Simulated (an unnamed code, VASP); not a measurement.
## C: VASP beside the unnamed code

```
C
1.0
     2.54776    0.00000    0.00000
    -1.27388    2.20642    0.00000
     0.00000    0.00000    7.83066
C
8
Cartesian
  0.0000 0.0000 0.6820
  0.0000 0.0000 4.5973
  0.0000 0.0000 3.2333
  0.0000 0.0000 7.1487
  0.0000 1.4709 1.2536
  1.2739 0.7355 5.1689
  0.0000 1.4709 2.6617
  1.2739 0.7355 6.5771
```

Change from the starting cell: mode 21 frozen in at -0.048 Å, strain +e along z and -e/2 along x and y -0.0467.

Alike in both runs: task single point; functional LDA; k mesh 12 × 12 × 4; occupations gaussian, width 0.05 eV; no spin polarisation.

|  | VASP | unnamed code |
| --- | --- | --- |
| version | VASP 6.6.1 | unnamed code |
| potentials or method | VASP PAW LDA potentials, release 64 (C), cutoff 520 eV | scalar-relativistic, plane waves, PAW |
| valence electrons in the cell | 32 | 32 |

```csv
,VASP,unnamed code,unnamed code less VASP
gap on the k mesh at the Fermi level (eV),3.01,3.01,+0.001
least direct gap on the mesh (eV),3.01,3.01,+0.001
pressure (GPa),14.4,12.7,-1.62
"traceless stress, the component that is largest in VASP (GPa)",83.53,83.01,-0.525
rms of the force components (eV/Å),2.943,2.926,-0.0165
```

LDA's correlation is that of Perdew and Zunger in VASP and of Perdew and Wang (1992) in the unnamed code. Atom by atom the forces differ by 0.017 eV/Å (rms over components).

Cost of the runs:

|  | VASP | unnamed code |
| --- | --- | --- |
| wall time | not given | 4.8 s |
| run on | 1 core | 2 threads |
| processor | AMD EPYC 7R43 (Zen 3) | Arm Neoverse N1 |
| launch command | `mpirun -np 1 vasp_std > vasp.out` | `dft run input.yaml --threads 2 --pin off --max-ram 4096MiB --backend cpu --events-out ev --progress --plain --runs-dir out` |

Each time is that of a single run on a host shared with other jobs, which can slow it. A time includes anything else that the run computed. The unnamed code was a development build.
